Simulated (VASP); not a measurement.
# Cl (Fd-3m) in VASP: a series of runs

Runs on Cl. Level: PBEsol. Tasks: single point.

All numbers are computed with VASP 6.6.1; they aren't measurements. Logs are shortened: lines on timing, memory, paths and dates and some standing lists are left out, and cuts for length are marked.

**1. The cell of the first run**

The structure is cubic, space group Fd-3m (No. 227). Conventional cell: a = 4.877 Å, b = 4.877 Å, c = 4.877 Å, α = 90.00°, β = 90.00°, γ = 90.00°. Within 2.8 Å of Cl (site symmetry -43m) lie 4 Cl at 2.11 Å.

**2. Single point, PBEsol**

Input file INCAR:

```
ALGO = Normal ; EDIFF = 1E-6
ENCUT = 500 ; GGA = PS
GGA_COMPAT = F ; ISIF = 2
ISMEAR = -1 ; LASPH = T
LCHARG = F ; LREAL = F
LWAVE = F ; NBANDS = 14
NELM = 120 ; PREC = Accurate
SIGMA = 0.05
```

Input file KPOINTS:

```
k-points
0
Gamma
  13 13 13
```

Input file POSCAR:

```
Cl
1.0
    0.0000000000      2.4383390375      2.4383390375
    2.4383390375      0.0000000000      2.4383390375
    2.4383390375      2.4383390375      0.0000000000
Cl
2
Direct
   -0.1250000000     -0.1250000000     -0.1250000000
    0.1250000000      0.1250000000      0.1250000000
```

Potentials or basis: VASP PAW PBE potentials, release 64 (Cl).

The run is started by

```sh
> cat potpaw_PBE.64/Cl/POTCAR > POTCAR
> mpirun -np 1 vasp_std > vasp.out
```

OUTCAR:

```text
EDIFF = 1E-6
   ENCUT = 500
   GGA = PS
   ISIF = 2
   ISMEAR = -1
   LASPH = T
   LREAL = F
   NELM = 120
   PREC = Accurate

 ion  position               nearest neighbor table
   1  0.875  0.875  0.875-   2 2.11   2 2.11   2 2.11   2 2.11
   2  0.125  0.125  0.125-   1 2.11   1 2.11   1 2.11   1 2.11

  LATTYP: Found a face centered cubic cell.
 ALAT       =     4.8766780750

  Lattice vectors:

 A1 = (   0.0000000000,   2.4383390375,   2.4383390375)
 A2 = (   2.4383390375,   0.0000000000,   2.4383390375)
 A3 = (   2.4383390375,   2.4383390375,   0.0000000000)

Analysis of symmetry for initial positions (statically):
=====================================================================
 Subroutine PRICEL returns:
 Original cell was already a primitive cell.

 Routine SETGRP: Setting up the symmetry group for a
 face centered cubic supercell.

 Subroutine GETGRP returns: Found 48 space group operations
 (whereof 12 operations were pure point group operations)
 out of a pool of 48 trial point group operations.

The static configuration has the point symmetry D_3d.
 The point group associated with its full space group is O_h .

Analysis of symmetry for dynamics (positions and initial velocities):
=====================================================================
 Subroutine PRICEL returns:
 Original cell was already a primitive cell.

 Routine SETGRP: Setting up the symmetry group for a
 face centered cubic supercell.

 Subroutine GETGRP returns: Found 48 space group operations
 (whereof 12 operations were pure point group operations)
 out of a pool of 48 trial point group operations.

The dynamic configuration has the point symmetry D_3d.
 The point group associated with its full space group is O_h .

 Subroutine INISYM returns: Found 48 space group operations
 (whereof 12 operations are pure point group operations),
 and found     1 'primitive' translations

----------------------------------------------------------------------------------------

                                     Primitive cell

  volume of cell :      28.9943

  direct lattice vectors                    reciprocal lattice vectors
     0.000000000  2.438339038  2.438339038    -0.205057620  0.205057620  0.205057620
     2.438339038  0.000000000  2.438339038     0.205057620 -0.205057620  0.205057620
     2.438339038  2.438339038  0.000000000     0.205057620  0.205057620 -0.205057620

  length of vectors
     3.448332136  3.448332136  3.448332136     0.355170216  0.355170216  0.355170216

  position of ions in fractional coordinates (direct lattice)
     0.875000000  0.875000000  0.875000000
     0.125000000  0.125000000  0.125000000

  ion indices of the primitive-cell ions
   primitive index   ion index
                 1           1
                 2           2

----------------------------------------------------------------------------------------

 KPOINTS: k-points

Automatic generation of k-mesh.
 Grid dimensions read from file:
 generate k-points for:   13   13   13

 Generating k-lattice:

  Cartesian coordinates                     Fractional coordinates (reciprocal lattice)
    -0.015773663  0.015773663  0.015773663     0.076923077  0.000000000  0.000000000
     0.015773663 -0.015773663  0.015773663     0.000000000  0.076923077  0.000000000
     0.015773663  0.015773663 -0.015773663     0.000000000  0.000000000  0.076923077

  Length of vectors
     0.027320786  0.027320786  0.027320786

  Shift w.r.t. Gamma in fractional coordinates (k-lattice)
     0.000000000  0.000000000  0.000000000

 Subroutine IBZKPT returns following result:
 ===========================================

 Found     84 irreducible k-points:

 Following reciprocal coordinates:
            Coordinates               Weight
  0.000000  0.000000  0.000000      1.000000
  0.076923  0.000000  0.000000      8.000000
  0.153846  0.000000  0.000000      8.000000
  0.230769  0.000000  0.000000      8.000000
  0.307692  0.000000  0.000000      8.000000
  0.384615  0.000000  0.000000      8.000000
[... 16 lines left out ...]
  0.384615  0.153846  0.000000     24.000000
  0.461538  0.153846  0.000000     24.000000
 [... further k-points ...]
   k-points           NKPTS =     84   k-points in BZ     NKDIM =     84   number of bands    NBANDS=     14
   number of dos      NEDOS =    301   number of ions     NIONS =      2
   total plane-waves  NPLWV =  21952
   dimension x,y,z NGX =    28 NGY =   28 NGZ =   28
   dimension x,y,z NGXF=    56 NGYF=   56 NGZF=   56
   ions per type =               2
   NGX,Y,Z   is equivalent  to a cutoff of  13.50, 13.50, 13.50 a.u.
   NGXF,Y,Z  is equivalent  to a cutoff of  27.00, 27.00, 27.00 a.u.
 SYSTEM =  unknown system
   PREC   = accura    normal or accurate (medium, high low for compatibility)
   ISTART =      0    job   : 0-new  1-cont  2-samecut
   ICHARG =      2    charge: 1-file 2-atom 10-const
   ISPIN  =      1    spin polarized calculation?
   LNONCOLLINEAR =      F non collinear calculations
   LSORBIT =      F    spin-orbit coupling
   LASPH  =      T    aspherical Exc in radial PAW
   ENCUT  =  500.0 eV  36.75 Ry    6.06 a.u.   6.29  6.29  6.29*2*pi/ulx,y,z
   NELM   =    120;   NELMIN=  2; NELMDL= -5     # of ELM steps
   EDIFF  = 0.1E-05   stopping-criterion for ELM
   LREAL  =      F    real-space projection
   EDIFFG = 0.1E-04   stopping-criterion for IOM
   NSW    =      0    number of steps for IOM
   IBRION =     -1    ionic relax: 0-MD 1-quasi-New 2-CG
   NFREE  =      0    steps in history (QN), initial steepest desc. (CG)
   ISIF   =      2    stress and relaxation
   ISYM   =      2    0-nonsym 1-usesym 2-fastsym
   POTIM  = 0.5000    time-step for ionic-motion
   TEBEG  =    0.0;   TEEND  =   0.0 temperature during run
   PSTRESS=    0.0 pullay stress
   NELECT =      14.0000    total number of electrons
   NUPDOWN=      -1.0000    fix difference up-down
   EMIN   =  10.00;   EMAX   =-10.00  energy-range for DOS
   EFERMI =   0.00;   METHOD = LEGACY
   ISMEAR =    -1;   SIGMA  =   0.05  broadening in eV -4-tet -1-fermi 0-gaus
   EFERMI_NEDOS =   21; number of points for ismear=-14 and -15
   IALGO  =     38    algorithm
   IMIX   =      4    mixing-type and parameters
     AMIX     =   0.40;   BMIX     =  1.00
     AMIX_MAG =   1.60;   BMIX_MAG =  1.00
  volume/ion in A,a.u.               =      14.50        97.83
  Fermi-wavevector in a.u.,A,eV,Ry     =   1.284340  2.427051 22.443216  1.649530
  Thomas-Fermi vector in A             =   2.416540
   LORBIT       =      0    0 simple, 1 ext, 2 COOP (PROOUT), +10 PAW based schemes
   GGA     = PS    functional components
   LHFCALC =     F    Hartree Fock is set to
   AEXX    =    0.0000 exact exchange contribution
   IVDW    =     0    specifies the selected vdW correction
   LEPSILON=     F    determine dielectric tensor
   LRPA    =     F    only Hartree local field effects (RPA)
 non-spin polarized calculation
  energy-cutoff  :      500.00
  volume of cell :       28.99
 maximum number of plane-waves:       751
 NGX is ok and might be reduce to    28

 number of electron      14.0000003 magnetization

 Free energy of the ion-electron system (eV)
  ---------------------------------------------------
  ext. energy  EPLUGINS =         0.00000000
  ---------------------------------------------------
  free energy    TOTEN  =         2.21984698 eV

  energy without entropy =        2.23504152  energy(sigma->0) =        2.22744425

 E-fermi :   9.0546     XC(G=0): -11.2565

 val. band max:        9.0513700146   @ k =   0.3846   0.2308   0.0000
 cond. band min:       9.0670512913   @ k =  -0.3077   0.0769   0.0000
 fundamental gap:      0.0156812767
 Fermi energy:         9.0546050431

 k-point     1 :       0.0000    0.0000    0.0000
  band No.  band energies     occupation
      1     -13.7458      2.00000
      2      -2.0206      2.00000
      3       1.3859      2.00000
      4       1.3859      2.00000
      5       1.3859      2.00000
      6       5.6393      2.00000
      7       5.6393      2.00000
      8       5.6393      2.00000
      9      14.4703      0.00000
     10      16.3435      0.00000
     11      16.3435      0.00000
     12      20.4432      0.00000
     13      20.4432      0.00000
     14      20.4432      0.00000

 k-point     2 :       0.0769    0.0000    0.0000
  band No.  band energies     occupation
      1     -13.6703      2.00000
      2      -2.5115      2.00000
      3       1.2950      2.00000
      4       1.2950      2.00000
      5       1.6429      2.00000
      6       5.7809      2.00000
      7       5.7809      2.00000
      8       5.8051      2.00000
      9      14.7428      0.00000
     10      16.1316      0.00000
     11      16.1316      0.00000
     12      20.2206      0.00000
     13      20.9279      0.00000
     14      20.9279      0.00000

 k-point     3 :       0.1538    0.0000    0.0000
  band No.  band energies     occupation
      1     -13.4478      2.00000
      2      -3.5833      2.00000
      3       1.0695      2.00000
      4       1.0695      2.00000
      5       1.9806      2.00000
      6       6.1391      2.00000
      7       6.1391      2.00000
      8       6.3878      2.00000
      9      15.4202      0.00000
     10      15.7756      0.00000
     11      15.7756      0.00000
     12      19.8359      0.00000
     13      22.0665      0.00000
     14      22.0665      0.00000
[... 324 lines left out ...]
 k-point    23 :       0.3846    0.1538    0.0000
  band No.  band energies     occupation
      1     -12.2032      2.00000
      2      -6.7060      2.00000
      3      -0.5344      2.00000
      4      -0.0599      2.00000
      5       3.5565      2.00000
      6       6.2647      2.00000
      7       8.0872      2.00000
      8       9.0209      1.32517
      9      14.6704      0.00000
     10      16.6983      0.00000
     11      17.7937      0.00000
     12      20.8078      0.00000
     13      20.9122      0.00000
     14      23.3787      0.00000

 k-point    24 :       0.4615    0.1538    0.0000
  band No.  band energies     occupation
      1     -11.7347      2.00000
      2      -7.5156      2.00000
      3      -0.8591      2.00000
      4      -0.1017      2.00000
      5       3.4517      2.00000
      6       6.8510      2.00000
      7       8.1497      2.00000
      8       9.7706      0.00000
      9      15.2044      0.00000
     10      16.4394      0.00000
     11      18.2990      0.00000
     12      19.7245      0.00000
     13      19.9999      0.00000
     14      23.6645      0.00000

 [... further k-points ...]
[... 5 lines left out ...]
  --------------------------------------------------------------------------------------
  -------------------------------------------------------------------------------------
  Total       14.2259720     14.2259720     14.2259720      0.0000000      0.0000000     -0.0000000
  in kB      786.1044595    786.1044595    786.1044595      0.0000000      0.0000000     -0.0000000
  external PRESSURE =     786.1044595 kB  Pullay stress =       0.0000000 kB

 VOLUME and BASIS-vectors are now :
 -----------------------------------------------------------------------------
  energy-cutoff  :      500.00
  volume of cell :       28.99
      direct lattice vectors                 reciprocal lattice vectors
     0.000000000  2.438339038  2.438339038    -0.205057620  0.205057620  0.205057620
     2.438339038  0.000000000  2.438339038     0.205057620 -0.205057620  0.205057620
     2.438339038  2.438339038  0.000000000     0.205057620  0.205057620 -0.205057620

 POSITION                                       TOTAL-FORCE (eV/Angst)
 -----------------------------------------------------------------------------------
      4.26709      4.26709      4.26709        -0.000000     -0.000000     -0.000000
      0.60958      0.60958      0.60958         0.000000      0.000000      0.000000
 -----------------------------------------------------------------------------------
    total drift:                                0.000000     -0.000000     -0.000000

  FREE ENERGIE OF THE ION-ELECTRON SYSTEM (eV)
  ---------------------------------------------------
  free  energy   TOTEN  =         2.2198469807 eV

  energy  without entropy=        2.2350415177  energy(sigma->0) =        2.22744425
```

Run time: 68 s. Hardware: 1 thread of Intel Xeon (Emerald Rapids), shared host; peak memory 0.16 GiB.

What came out:

```
Free energy            : 2.2198 eV
Pressure               : 78.6 GPa
Band gap on the k mesh : zero (bands 7 and 8 overlap by 5.27 eV)
```

Caveat: the cell stands under pressure; the PAW data sets were made with another functional, which shifts forces and pressure a little.

**3. Single point, PBEsol**

Input file INCAR:

```
PREC = Accurate
ENCUT = 500
EDIFF = 1E-6
ISMEAR = -1
SIGMA = 0.05
LREAL = F
LASPH = T
NELM = 120
ALGO = Normal
ISIF = 2
LWAVE = F
LCHARG = T
GGA = PS
LELF = T
LVHAR = T
NBANDS = 14
GGA_COMPAT = F
```

Input file KPOINTS:

```
Automatic mesh
0
Gamma
  13 13 13
```

Input file POSCAR:

```
Cl
1.0
    0.0000000000      2.4389141007      2.4389141007
    2.4389141007      0.0000000000      2.4389141007
    2.4389141007      2.4389141007      0.0000000000
Cl
2
Direct
   -0.1250000000     -0.1250000000     -0.1250000000
    0.1250000000      0.1250000000      0.1250000000
```

Potentials or basis: VASP PAW PBE potentials, release 64 (Cl).

The run is started by

```sh
> cat potpaw_PBE.64/Cl/POTCAR > POTCAR
> mpirun -np 1 vasp_std > vasp.out
```

It took 26 s on 1 thread of Intel Xeon 8481C, shared host; peak memory 0.16 GiB.

Results (log left out):

- Free energy: 2.2098 eV
- Pressure: 78.5 GPa
- Band gap on the k mesh: zero (bands 7 and 8 overlap by 5.26 eV)

Levels at points of the mesh, in eV from the Fermi level:
```
           k point  band 4  band 5  band 6  band 7  band 8  band 9  band 10  band 11
(0.00, 0.00, 0.00)   -7.66   -7.66   -3.41   -3.41   -3.41    5.42     7.29     7.29
```

Caveat: the cell stands under pressure; the PAW data sets were made with another functional, which shifts forces and pressure a little.
